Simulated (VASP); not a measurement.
# La2TiF (P4/mmm) in VASP: relaxation of cell and atoms with PBE

Aim: the relaxation of cell and atoms of La2TiF with PBE.

Program: VASP 6.6.1. These are calculated values, not measurements. Logs are shortened: lines on timing, memory, paths and dates and some standing lists are left out, and cuts for length are marked.

## (1) The cell of the first run

The structure is tetragonal, space group P4/mmm (No. 123). Conventional cell: a = 3.580 Å, b = 3.580 Å, c = 7.191 Å, α = 90.00°, β = 90.00°, γ = 90.00°. Within 4.0 Å of La (site symmetry 4mm) lie 4 Ti at 3.07 Å and 4 F at 3.14 Å and 6 La at 3.47 to 3.72 Å. Ti (site symmetry 4/mmm) has 8 La at 3.07 Å and 4 Ti at 3.58 Å and 2 F at 3.60 Å within 4.0 Å. F (site symmetry 4/mmm) has 8 La at 3.14 Å and 4 F at 3.58 Å and 2 Ti at 3.60 Å within 4.1 Å.

The cell was built from a structure type or drawn by symmetry, and may not be a known phase.

## (2) Relaxation of cell and atoms, PBE, collinear spin

The input, INCAR:

```
ALGO = Normal ; EDIFF = 1E-7
EDIFFG = -0.04 ; ENCUT = 600
GGA = PE ; GGA_COMPAT = F
IBRION = 2 ; ISIF = 3
ISMEAR = 0 ; ISPIN = 2
LASPH = T ; LCHARG = F
LMAXMIX = 6 ; LORBIT = 11
LREAL = F ; LWAVE = F
MAGMOM = 0 0 1 0 ; NELM = 200
NELMIN = 4 ; NSW = 90
PREC = Accurate ; SIGMA = 0.1
```

The input, KPOINTS:

```
k-points
0
Gamma
  6 6 4
```

The input, POSCAR:

```
La2TiF
1.0
    3.5798188800      0.0000000000      0.0000000000
    0.0000000000      3.5798188800      0.0000000000
    0.0000000000      0.0000000000      7.1910768600
La Ti F
2 1 1
Direct
    0.0000000000      0.0000000000      0.7414929300
    0.0000000000      0.0000000000      0.2585070700
    0.5000000000      0.5000000000      0.5000000000
    0.5000000000      0.5000000000      0.0000000000
```

Potentials or basis: VASP PAW PBE potentials, release 64 (La, Ti_sv, F).

Command:

```console
$ cat potpaw_PBE.64/La/POTCAR potpaw_PBE.64/Ti_sv/POTCAR potpaw_PBE.64/F/POTCAR > POTCAR
$ mpirun -np 1 vasp_std > vasp.out
```

OUTCAR:

```text
EDIFF = 1E-7
   EDIFFG = -0.04
   ENCUT = 600
   GGA = PE
   IBRION = 2
   ISIF = 3
   ISMEAR = 0
   ISPIN = 2
   LASPH = T
   LORBIT = 11
   LREAL = F
   NELM = 200
   NELMIN = 4
   NSW = 90
   PREC = Accurate

 ion  position               nearest neighbor table
   1  0.000  0.000  0.741-   3 3.07   3 3.07   3 3.07   3 3.07   2 3.47
   2  0.000  0.000  0.259-   3 3.07   3 3.07   3 3.07   3 3.07   1 3.47
   3  0.500  0.500  0.500-   1 3.07   2 3.07   1 3.07   2 3.07   1 3.07   2 3.07   1 3.07   2 3.07

   4  0.500  0.500  0.000-

  LATTYP: Found a simple tetragonal cell.
 ALAT       =     3.5798188800
 C/A-ratio  =     2.0087823158

  Lattice vectors:

 A1 = (   3.5798188800,   0.0000000000,   0.0000000000)
 A2 = (   0.0000000000,   3.5798188800,   0.0000000000)
 A3 = (   0.0000000000,   0.0000000000,   7.1910768600)

Analysis of symmetry for initial positions (statically):
=====================================================================
 Subroutine PRICEL returns:
 Original cell was already a primitive cell.

 Routine SETGRP: Setting up the symmetry group for a
 simple tetragonal supercell.

 Subroutine GETGRP returns: Found 16 space group operations
 (whereof 16 operations were pure point group operations)
 out of a pool of 16 trial point group operations.

The static configuration has the point symmetry D_4h.

Analysis of symmetry for dynamics (positions and initial velocities):
=====================================================================
 Subroutine PRICEL returns:
 Original cell was already a primitive cell.

 Routine SETGRP: Setting up the symmetry group for a
 simple tetragonal supercell.

 Subroutine GETGRP returns: Found 16 space group operations
 (whereof 16 operations were pure point group operations)
 out of a pool of 16 trial point group operations.

The dynamic configuration has the point symmetry D_4h.

Analysis of structural, dynamic, and magnetic symmetry:
=====================================================================
 Subroutine PRICEL returns:
 Original cell was already a primitive cell.

 Routine SETGRP: Setting up the symmetry group for a
 simple tetragonal supercell.

 Subroutine GETGRP returns: Found 16 space group operations
 (whereof 16 operations were pure point group operations)
 out of a pool of 16 trial point group operations.

The overall configuration has the point symmetry D_4h.

[... 134 lines left out ...]
 spin polarized calculation
 Gauss-broadening in eV      SIGMA  =   0.10
  energy-cutoff  :      600.00
  volume of cell :       92.15
 maximum number of plane-waves:      3100
 NGX is ok and might be reduce to    30
   NGX = 15   NGY = 15   NGZ = 29

--------------------------------------- Ionic step        1  -------------------------------------------

 number of electron      40.9999994 magnetization       2.4139324

 Free energy of the ion-electron system (eV)
  ---------------------------------------------------
  ext. energy  EPLUGINS =         0.00000000
  ---------------------------------------------------
  free energy    TOTEN  =       -21.93753256 eV

  energy without entropy =      -21.91370687  energy(sigma->0) =      -21.92561971

------------------------ aborting loop because EDIFF is reached ----------------------------------------

  FORCE on cell =-STRESS in cart. coord.  units (eV):
  Direction    XX          YY          ZZ          XY          YZ          ZX
  --------------------------------------------------------------------------------------
  -------------------------------------------------------------------------------------
  Total        1.4062505      1.4062505      5.1800129      0.0000000     -0.0000000      0.0000000
  in kB       24.4487819     24.4487819     90.0586403      0.0000000     -0.0000000      0.0000000
  external PRESSURE =      46.3187347 kB  Pullay stress =       0.0000000 kB
[... 95 lines left out ...]
  FREE ENERGIE OF THE ION-ELECTRON SYSTEM (eV)
  ---------------------------------------------------
  free  energy   TOTEN  =       -22.2334116813 eV

  energy  without entropy=      -22.2004276003  energy(sigma->0) =      -22.21691964

 E-fermi :   7.4199     XC(G=0):  -9.8128

 val. band max:        7.4183387971   @ k =   0.3333   0.0000   0.5000
 cond. band min:       7.4324975983   @ k =   0.3333   0.1667   0.0000
 fundamental gap:      0.0141588012
 Fermi energy:         7.4198608200

 spin component 1

 k-point     1 :       0.0000    0.0000    0.0000
  band No.  band energies     occupation
      1     -49.5842      1.00000
      2     -25.8937      1.00000
      3     -25.8150      1.00000
      4     -25.8150      1.00000
      5     -25.4879      1.00000
      6     -25.3882      1.00000
[... 1337 lines left out ...]
     24       8.2111      0.00000
     25       8.5513      0.00000

 [... further k-points ...]

[... ionic steps 4 to 8 ...]

--------------------------------------- Ionic step        9  -------------------------------------------

 number of electron      40.9999997 magnetization      -0.0000341

 number of electron      40.9999997 magnetization       0.0000462
[... 77 lines left out ...]
 number of electron      41.0000000 magnetization      -0.0000026

 number of electron      41.0000000 magnetization       0.0000183

 Free energy of the ion-electron system (eV)
  ---------------------------------------------------
  ext. energy  EPLUGINS =         0.00000000
  ---------------------------------------------------
  free energy    TOTEN  =       -22.58174706 eV

  energy without entropy =      -22.55504852  energy(sigma->0) =      -22.56839779

 E-fermi :   8.1767     XC(G=0): -10.1811

 val. band max:        8.1607498864   @ k =   0.3333   0.0000   0.5000
 cond. band min:       8.1768710929   @ k =   0.3333   0.3333   0.5000
 fundamental gap:      0.0161212065
 Fermi energy:         8.1766717376

 spin component 1

 k-point     1 :       0.0000    0.0000    0.0000
  band No.  band energies     occupation
      1     -48.5363      1.00000
      2     -24.8736      1.00000
      3     -24.7564      1.00000
      4     -24.7564      1.00000
      5     -24.7245      1.00000
      6     -24.5490      1.00000
[... 1370 lines left out ...]
  FREE ENERGIE OF THE ION-ELECTRON SYSTEM (eV)
  ---------------------------------------------------
  free  energy   TOTEN  =       -22.5817470602 eV

  energy  without entropy=      -22.5550485242  energy(sigma->0) =      -22.56839779

 reached required accuracy - stopping structural energy minimisation

 total charge

# of ion       s       p       d       f       tot
--------------------------------------------------
    1        2.056   5.561   0.941   0.136   8.693
    2        2.056   5.561   0.941   0.136   8.693
    3        2.236   6.060   1.840   0.000  10.136
    4        1.740   4.294   0.000   0.000   6.035
--------------------------------------------------
tot          8.087  21.476   3.721   0.272  33.557

 magnetization (x)

# of ion       s       p       d       f       tot
--------------------------------------------------
    1        0.000  -0.000   0.000   0.000   0.000
    2        0.000  -0.000   0.000   0.000   0.000
    3       -0.000   0.000   0.000   0.000   0.000
    4        0.000   0.000   0.000   0.000   0.000
--------------------------------------------------
tot          0.000   0.000   0.000   0.000   0.000
```

OSZICAR:

```text
N       E                     dE             d eps       ncg     rms          rms(c)
DAV:   1     0.539298648587E+03    0.53930E+03   -0.18591E+04  3048   0.273E+03
DAV:   2     0.880655583006E+02   -0.45123E+03   -0.44500E+03  4104   0.495E+02
[... 321 lines left out ...]
DAV:   7    -0.225817306835E+02   -0.42450E-04   -0.10556E-04  5318   0.547E-02    0.238E-02
DAV:   8    -0.225817475898E+02   -0.16906E-04   -0.66304E-05  5737   0.461E-02    0.695E-03
DAV:   9    -0.225817475859E+02    0.39845E-08   -0.10809E-05  5661   0.220E-02    0.316E-03
DAV:  10    -0.225817472154E+02    0.37046E-06   -0.12926E-06  4216   0.800E-03    0.935E-04
DAV:  11    -0.225817470794E+02    0.13604E-06   -0.13405E-07  2319   0.475E-03    0.482E-04
DAV:  12    -0.225817470602E+02    0.19203E-07   -0.45364E-08  1847   0.363E-03
  11 F= -.22581747E+02 E0= -.22568398E+02  d E =-.102849E-02  mag=     0.0000
```

Wall time 1.9 h (1 thread of Intel Xeon 8259CL, shared host); peak memory 0.4 GiB.

Results:

```yaml
Free_energy: -22.5817 eV
Relaxed_volume: 23.62 Å³/atom
Relaxed_cell: a = 3.342 Å, b = 3.342 Å, c = 8.455 Å, α = 90.00°, β = 90.00°, γ = 90.00°
Space_group_after_relaxing_to_0.1_Å: P4/mmm (No. 123)
Energy_gained_by_relaxing: 161.1 meV/atom
Ionic_steps: 11
Pressure_after_relaxing: 0.0 GPa
Largest_force_after_relaxing: 0.008 eV/Å
Net_moment: 0.00 μB per cell
Valence_electrons_inside_the_program's_atomic_spheres: La 8.69; Ti 10.14; F 6.04
```

Forces in eV/Å, atoms in the order of the input:
```
La   0.000  0.000 -0.008
La   0.000  0.000  0.008
Ti   0.000  0.000  0.000
F    0.000  0.000  0.000
```

The path:
| step | energy change (eV) | largest force (eV/Å) | pressure (GPa) | volume (Å³) |
| --- | --- | --- | --- | --- |
| 1 | 0.0000 | 1.1939 | 4.63 | 92.15 |
| 2 | -0.2860 | 0.3818 | -0.67 | 101.26 |
| 3 | -0.2959 | 0.1801 | -1.86 | 103.94 |
| 4 | -0.4118 | 0.1675 | -1.38 | 101.75 |
| 5 | -0.6353 | 0.1677 | 0.24 | 94.53 |
| 6 | -0.6373 | 0.1564 | 0.04 | 95.31 |
| 7 | -0.6373 | 0.1579 | 0.09 | 95.13 |
| 8 | -0.6411 | 0.0934 | -0.09 | 95.21 |
| 9 | -0.6432 | 0.0019 | -0.36 | 95.34 |
| 10 | -0.6436 | 0.0126 | 0.23 | 93.80 |
| 11 | -0.6442 | 0.0079 | -0.03 | 94.46 |

Final structure:
```
La Ti F
1.0
     3.34246    0.00000    0.00000
     0.00000    3.34246    0.00000
     0.00000    0.00000    8.45514
La Ti F
2 1 1
Cartesian
  3.3425 0.0000 6.5021
  0.0000 0.0000 1.9531
  1.6712 1.6712 4.2276
  1.6712 1.6712 0.0000
```

Levels at points of the mesh, in eV from the Fermi level:
Spin up:
| k point | band 16 | band 17 | band 18 | band 19 | band 20 | band 21 | band 22 | band 23 | band 24 | band 25 |
| --- | --- | --- | --- | --- | --- | --- | --- | --- | --- | --- |
| (0.00, 0.00, 0.00) | -5.61 | -3.31 | -1.75 | -1.43 | -0.84 | -0.68 | 0.40 | 1.14 | 1.17 | 1.17 |
| (0.50, 0.00, 0.00) | -5.57 | -2.19 | -0.75 | -0.35 | 0.11 | 0.28 | 0.48 | 0.98 | 1.02 | 1.14 |
| (0.50, 0.50, 0.00) | -6.23 | -2.40 | -1.01 | -0.98 | -0.67 | -0.67 | 0.21 | 0.21 | 1.62 | 1.92 |
| (0.00, 0.00, 0.50) | -5.61 | -2.89 | -1.51 | -1.35 | -1.32 | -0.87 | 0.39 | 0.57 | 1.16 | 1.16 |
| (0.50, 0.00, 0.50) | -5.57 | -1.92 | -0.65 | -0.40 | -0.35 | 0.37 | 0.55 | 0.71 | 0.99 | 1.03 |
| (0.50, 0.50, 0.50) | -6.24 | -1.82 | -1.75 | -0.72 | -0.58 | -0.58 | 0.10 | 0.10 | 1.78 | 1.89 |
Spin down:
```
           k point  band 18  band 19  band 20  band 21  band 22  band 23
(0.00, 0.00, 0.00)    -1.75    -1.43    -0.84    -0.68     0.40     1.14
(0.50, 0.00, 0.00)    -0.75    -0.35     0.11     0.28     0.48     0.98
(0.50, 0.50, 0.00)    -1.01    -0.98    -0.67    -0.67     0.21     0.21
(0.00, 0.00, 0.50)    -1.51    -1.35    -1.32    -0.87     0.39     0.57
(0.50, 0.00, 0.50)    -0.65    -0.40    -0.35     0.37     0.55     0.71
(0.50, 0.50, 0.50)    -1.75    -0.72    -0.58    -0.58     0.10     0.10
```

Caveat: a cell axis changed by over 15 % at a fixed basis, so the end point is rough; spin-orbit coupling is left out, which moves the levels of the heavy elements.
